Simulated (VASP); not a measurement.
# SnSe2 in VASP: single point with PBE

Aim: the single point of SnSe2 with PBE.

All numbers are computed with VASP 6.6.1; they aren't measurements. Logs are shortened: lines on timing, memory, paths and dates and some standing lists are left out, and cuts for length are marked.

### 1 The cell of the first run

The cell holds a sheet with vacuum, 3 atoms: a = 3.824 Å, b = 3.824 Å, c = 19.201 Å, α = 90.00°, β = 90.00°, γ = 120.00°.

### 2 Single point, PBE

Contents of INCAR:

```
SYSTEM = SnSe2
ALGO = Normal
DIPOL = 0.5 0.5 0.500
EDIFF = 1E-6
ENCUT = 400
GGA = PE
GGA_COMPAT = .False.
IDIPOL = 3
ISIF = 2
ISMEAR = 0
LASPH = .True.
LCHARG = .False.
LDIPOL = .True.
LREAL = .False.
LWAVE = .False.
NBANDS = 20
NELM = 120
NELMDL = -8
PREC = Accurate
SIGMA = 0.03
```

Contents of KPOINTS:

```
k-points
0
Gamma
  12 12 1
  0 0 0
```

Contents of POSCAR:

```
SnSe2
1.0
    3.8238524756      0.0000000000      0.0000000000
   -1.9119262378      3.3115533842      0.0000000000
    0.0000000000      0.0000000000     19.2013310540
Se Sn
2 1
Direct
    0.3333333333      0.6666666667      0.4166377829
    0.6666666667      0.3333333333      0.5833622171
    0.0000000000      0.0000000000      0.5000000000
```

Potentials or basis: VASP PAW PBE potentials, release 64 (Se, Sn_d).

Command:

```
$ cat potpaw_PBE.64/Se/POTCAR potpaw_PBE.64/Sn_d/POTCAR > POTCAR
$ mpirun -np 1 vasp_std > vasp.out
```

OUTCAR:

```text
SYSTEM = SnSe2
   EDIFF = 1E-6
   ENCUT = 400
   GGA = PE
   ISIF = 2
   ISMEAR = 0
   LASPH = .True.
   LREAL = .False.
   NELM = 120
   NELMDL = -8
   PREC = Accurate

 ion  position               nearest neighbor table
   1  0.333  0.667  0.417-   3 2.73   3 2.73   3 2.73
   2  0.667  0.333  0.583-   3 2.73   3 2.73   3 2.73
   3  0.000  0.000  0.500-   1 2.73   2 2.73   2 2.73   1 2.73   2 2.73   1 2.73

  LATTYP: Found a hexagonal cell.
 ALAT       =     3.8238524756
 C/A-ratio  =     5.0214623018

  Lattice vectors:

 A1 = (   3.8238524756,   0.0000000000,   0.0000000000)
 A2 = (  -1.9119262378,   3.3115533842,   0.0000000000)
 A3 = (   0.0000000000,   0.0000000000,  19.2013310540)

Analysis of symmetry for initial positions (statically):
=====================================================================
 Subroutine PRICEL returns:
 Original cell was already a primitive cell.

 Routine SETGRP: Setting up the symmetry group for a
 hexagonal supercell.

 Subroutine GETGRP returns: Found 12 space group operations
 (whereof 12 operations were pure point group operations)
 out of a pool of 24 trial point group operations.

The static configuration has the point symmetry D_3d.

Analysis of symmetry for dynamics (positions and initial velocities):
=====================================================================
 Subroutine PRICEL returns:
 Original cell was already a primitive cell.

 Routine SETGRP: Setting up the symmetry group for a
 hexagonal supercell.

 Subroutine GETGRP returns: Found 12 space group operations
 (whereof 12 operations were pure point group operations)
 out of a pool of 24 trial point group operations.

The dynamic configuration has the point symmetry D_3d.

 Subroutine INISYM returns: Found 12 space group operations
 (whereof 12 operations are pure point group operations),
 and found     1 'primitive' translations

----------------------------------------------------------------------------------------

                                     Primitive cell

  volume of cell :     243.1444

  direct lattice vectors                    reciprocal lattice vectors
     3.823852476  0.000000000  0.000000000     0.261516365  0.150986544  0.000000000
    -1.911926238  3.311553384  0.000000000     0.000000000  0.301973088  0.000000000
     0.000000000  0.000000000 19.201331054     0.000000000  0.000000000  0.052079723

  length of vectors
     3.823852476  3.823852476 19.201331054     0.301973088  0.301973088  0.052079723

  position of ions in fractional coordinates (direct lattice)
     0.333333333  0.666666667  0.416637783
     0.666666667  0.333333333  0.583362217
     0.000000000  0.000000000  0.500000000

  ion indices of the primitive-cell ions
   primitive index   ion index
                 1           1
                 2           2
                 3           3

----------------------------------------------------------------------------------------

 KPOINTS: k-points

Automatic generation of k-mesh.
 Grid dimensions read from file:
 generate k-points for:   12   12    1

 Generating k-lattice:

  Cartesian coordinates                     Fractional coordinates (reciprocal lattice)
     0.021793030  0.012582212  0.000000000     0.083333333  0.000000000  0.000000000
     0.000000000  0.025164424  0.000000000     0.000000000  0.083333333  0.000000000
     0.000000000  0.000000000  0.052079723     0.000000000  0.000000000  1.000000000

  Length of vectors
     0.025164424  0.025164424  0.052079723

  Shift w.r.t. Gamma in fractional coordinates (k-lattice)
     0.000000000  0.000000000  0.000000000

 Subroutine IBZKPT returns following result:
 ===========================================

 Found     19 irreducible k-points:

 Following reciprocal coordinates:
            Coordinates               Weight
  0.000000  0.000000  0.000000      1.000000
  0.083333 -0.000000  0.000000      6.000000
  0.166667  0.000000  0.000000      6.000000
  0.250000 -0.000000  0.000000      6.000000
  0.333333  0.000000  0.000000      6.000000
  0.416667  0.000000  0.000000      6.000000
[... 11 lines left out ...]
  0.333333  0.250000  0.000000     12.000000
  0.333333  0.333333  0.000000      2.000000
   k-points           NKPTS =     19   k-points in BZ     NKDIM =     19   number of bands    NBANDS=     20
   number of dos      NEDOS =    301   number of ions     NIONS =      3
   total plane-waves  NPLWV =  98784
   dimension x,y,z NGX =    28 NGY =   28 NGZ =  126
   dimension x,y,z NGXF=    56 NGYF=   56 NGZF=  252
   ions per type =               2   1
   NGX,Y,Z   is equivalent  to a cutoff of  12.17, 12.17, 10.91 a.u.
   NGXF,Y,Z  is equivalent  to a cutoff of  24.35, 24.35, 21.82 a.u.
 SYSTEM =  SnSe2
   PREC   = accura    normal or accurate (medium, high low for compatibility)
   ISTART =      0    job   : 0-new  1-cont  2-samecut
   ICHARG =      2    charge: 1-file 2-atom 10-const
   ISPIN  =      1    spin polarized calculation?
   LNONCOLLINEAR =      F non collinear calculations
   LSORBIT =      F    spin-orbit coupling
   LASPH  =      T    aspherical Exc in radial PAW
   ENCUT  =  400.0 eV  29.40 Ry    5.42 a.u.   6.24  6.24 31.31*2*pi/ulx,y,z
   NELM   =    120;   NELMIN=  2; NELMDL= -8     # of ELM steps
   EDIFF  = 0.1E-05   stopping-criterion for ELM
   LREAL  =      F    real-space projection
   EDIFFG = 0.1E-04   stopping-criterion for IOM
   NSW    =      0    number of steps for IOM
   IBRION =     -1    ionic relax: 0-MD 1-quasi-New 2-CG
   NFREE  =      0    steps in history (QN), initial steepest desc. (CG)
   ISIF   =      2    stress and relaxation
   ISYM   =      2    0-nonsym 1-usesym 2-fastsym
   POTIM  = 0.5000    time-step for ionic-motion
   TEBEG  =    0.0;   TEEND  =   0.0 temperature during run
   PSTRESS=    0.0 pullay stress
   NELECT =      26.0000    total number of electrons
   NUPDOWN=      -1.0000    fix difference up-down
   EMIN   =  10.00;   EMAX   =-10.00  energy-range for DOS
   EFERMI =   0.00;   METHOD = LEGACY
   ISMEAR =     0;   SIGMA  =   0.03  broadening in eV -4-tet -1-fermi 0-gaus
   EFERMI_NEDOS =   21; number of points for ismear=-14 and -15
   IALGO  =     38    algorithm
   IMIX   =      4    mixing-type and parameters
     AMIX     =   0.40;   BMIX     =  1.00
     AMIX_MAG =   1.60;   BMIX_MAG =  1.00
  volume/ion in A,a.u.               =      81.05       546.94
  Fermi-wavevector in a.u.,A,eV,Ry     =   0.777042  1.468397  8.215121  0.603794
  Thomas-Fermi vector in A             =   1.879646
   LORBIT       =      0    0 simple, 1 ext, 2 COOP (PROOUT), +10 PAW based schemes
   GGA     = PE    functional components
   LHFCALC =     F    Hartree Fock is set to
   AEXX    =    0.0000 exact exchange contribution
   IVDW    =     0    specifies the selected vdW correction
   LEPSILON=     F    determine dielectric tensor
   LRPA    =     F    only Hartree local field effects (RPA)
 non-spin polarized calculation
 Gauss-broadening in eV      SIGMA  =   0.03
  energy-cutoff  :      400.00
  volume of cell :      243.14
 maximum number of plane-waves:      4467
 NGX is ok and might be reduce to    28

 dipolmoment           0.000000      0.000000      0.000000 electrons x Angstroem

 number of electron      26.0000016 magnetization

 dipolmoment           0.000000      0.000000     -0.000000 electrons x Angstroem

 Free energy of the ion-electron system (eV)
  ---------------------------------------------------
  ext. energy  EPLUGINS =         0.00000000
  ---------------------------------------------------
  free energy    TOTEN  =       -11.85419908 eV

  energy without entropy =      -11.85419908  energy(sigma->0) =      -11.85419908

 E-fermi :  -2.6184     XC(G=0):  -3.5713

 val. band max:       -2.7788452981   @ k =   0.0833  -0.0000   0.0000
 cond. band min:      -2.0041850512   @ k =   0.5000  -0.0000   0.0000
 fundamental gap:      0.7746602469
 Fermi energy:        -2.6184206863

 k-point     1 :       0.0000    0.0000    0.0000
  band No.  band energies     occupation
      1     -23.9367      2.00000
      2     -23.9367      2.00000
      3     -23.8972      2.00000
      4     -23.8878      2.00000
      5     -23.8878      2.00000
      6     -16.2823      2.00000
[... 12 lines left out ...]
     19       2.8836      0.00000
     20       3.7465      0.00000

 k-point     2 :       0.0833   -0.0000    0.0000
  band No.  band energies     occupation
      1     -23.9391      2.00000
      2     -23.9340      2.00000
      3     -23.8954      2.00000
      4     -23.8897      2.00000
      5     -23.8878      2.00000
      6     -16.2160      2.00000
[... 12 lines left out ...]
     19       2.9560      0.00000
     20       3.8870      0.00000

 k-point     3 :       0.1667    0.0000    0.0000
  band No.  band energies     occupation
      1     -23.9466      2.00000
      2     -23.9270      2.00000
      3     -23.8954      2.00000
      4     -23.8892      2.00000
      5     -23.8872      2.00000
      6     -16.0219      2.00000
[... 12 lines left out ...]
     19       3.3535      0.00000
     20       4.2201      0.00000

 k-point     4 :       0.2500   -0.0000    0.0000
  band No.  band energies     occupation
      1     -23.9581      2.00000
      2     -23.9193      2.00000
      3     -23.9013      2.00000
      4     -23.8846      2.00000
      5     -23.8812      2.00000
      6     -15.7172      2.00000
[... 12 lines left out ...]
     19       3.9014      0.00000
     20       4.1098      0.00000

 k-point     5 :       0.3333    0.0000    0.0000
  band No.  band energies     occupation
      1     -23.9705      2.00000
      2     -23.9144      2.00000
      3     -23.9067      2.00000
      4     -23.8792      2.00000
      5     -23.8730      2.00000
      6     -15.3401      2.00000
[... 12 lines left out ...]
     19       4.1035      0.00000
     20       4.5942      0.00000

 k-point     6 :       0.4167    0.0000    0.0000
  band No.  band energies     occupation
      1     -23.9799      2.00000
      2     -23.9126      2.00000
      3     -23.9103      2.00000
      4     -23.8735      2.00000
      5     -23.8668      2.00000
      6     -14.9685      2.00000
[... 12 lines left out ...]
     19       4.8210      0.00000
     20       5.3351      0.00000

 k-point     7 :       0.5000   -0.0000    0.0000
  band No.  band energies     occupation
      1     -23.9834      2.00000
      2     -23.9122      2.00000
      3     -23.9115      2.00000
      4     -23.8711      2.00000
      5     -23.8646      2.00000
      6     -14.7768      2.00000
[... 12 lines left out ...]
     19       5.7268      0.00000
     20       5.7934      0.00000
[... 162 lines left out ...]
 k-point    15 :       0.3333    0.1667    0.0000
  band No.  band energies     occupation
      1     -23.9697      2.00000
      2     -23.9234      2.00000
      3     -23.9040      2.00000
      4     -23.8803      2.00000
      5     -23.8657      2.00000
      6     -14.8395      2.00000
[... 12 lines left out ...]
     19       5.1006      0.00000
     20       5.5834      0.00000

 k-point    16 :       0.4167    0.1667    0.0000
  band No.  band energies     occupation
      1     -23.9717      2.00000
      2     -23.9238      2.00000
      3     -23.9047      2.00000
      4     -23.8772      2.00000
      5     -23.8656      2.00000
      6     -14.6571      2.00000
[... 12 lines left out ...]
     19       5.9332      0.00000
     20       5.9762      0.00000

 k-point    17 :       0.2500    0.2500    0.0000
  band No.  band energies     occupation
      1     -23.9631      2.00000
      2     -23.9292      2.00000
      3     -23.8996      2.00000
      4     -23.8856      2.00000
      5     -23.8658      2.00000
      6     -14.8572      2.00000
[... 12 lines left out ...]
     19       4.7117      0.00000
     20       5.1555      0.00000

 k-point    18 :       0.3333    0.2500    0.0000
  band No.  band energies     occupation
      1     -23.9606      2.00000
      2     -23.9348      2.00000
      3     -23.8976      2.00000
      4     -23.8838      2.00000
      5     -23.8664      2.00000
      6     -14.5869      2.00000
[... 12 lines left out ...]
     19       5.6756      0.00000
     20       5.7998      0.00000

 k-point    19 :       0.3333    0.3333    0.0000
  band No.  band energies     occupation
      1     -23.9480      2.00000
      2     -23.9480      2.00000
      3     -23.8899      2.00000
      4     -23.8899      2.00000
      5     -23.8673      2.00000
      6     -14.4088      2.00000
[... 12 lines left out ...]
     19       5.9484      0.00000
     20       5.9488      0.00000

------------------------ aborting loop because EDIFF is reached ----------------------------------------

 vacuum level on the upper side and lower side of the slab       (xc-potential included)        -0.138        -0.138

  FORCE on cell =-STRESS in cart. coord.  units (eV):
  Direction    XX          YY          ZZ          XY          YZ          ZX
  --------------------------------------------------------------------------------------
  -------------------------------------------------------------------------------------
  Total        0.8175015      0.8175015      0.2795091      0.0000000      0.0000000      0.0000000
  in kB        5.3868506      5.3868506      1.8417996      0.0000000      0.0000000      0.0000000
  external PRESSURE =       4.2051670 kB  Pullay stress =       0.0000000 kB

 VOLUME and BASIS-vectors are now :
 -----------------------------------------------------------------------------
  energy-cutoff  :      400.00
  volume of cell :      243.14
      direct lattice vectors                 reciprocal lattice vectors
     3.823852476  0.000000000  0.000000000     0.261516365  0.150986544  0.000000000
    -1.911926238  3.311553384  0.000000000     0.000000000  0.301973088  0.000000000
     0.000000000  0.000000000 19.201331054     0.000000000  0.000000000  0.052079723

 POSITION                                       TOTAL-FORCE (eV/Angst)
 -----------------------------------------------------------------------------------
     -0.00000      2.20770      8.00000        -0.000000     -0.000000     -0.096046
      1.91193      1.10385     11.20133         0.000000      0.000000      0.096046
      0.00000      0.00000      9.60067         0.000000      0.000000      0.000000
 -----------------------------------------------------------------------------------
    total drift:                               -0.000000     -0.000000     -0.000000

  FREE ENERGIE OF THE ION-ELECTRON SYSTEM (eV)
  ---------------------------------------------------
  free  energy   TOTEN  =       -11.8541990813 eV

  energy  without entropy=      -11.8541990813  energy(sigma->0) =      -11.85419908

 vacuum level on the upper side and lower side of the slab         3.091         3.091
```

It took 86 s on 1 thread of Intel Xeon 8481C, shared host; peak memory 0.31 GiB.

Results:

| Property | Result |
| --- | --- |
| Free energy | -11.8542 eV |
| Largest force | 0.096 eV/Å |
| Band gap on the k mesh | 0.77 eV (least direct gap 1.11 eV) |

Forces on the atoms (eV/Å):
```
Se   0.000  0.000 -0.096
Se   0.000  0.000  0.096
Sn   0.000  0.000  0.000
```

Caveat: semilocal functionals underestimate gaps, and a narrow one can read as zero; spin-orbit coupling is left out, which moves the levels of the heavy elements.
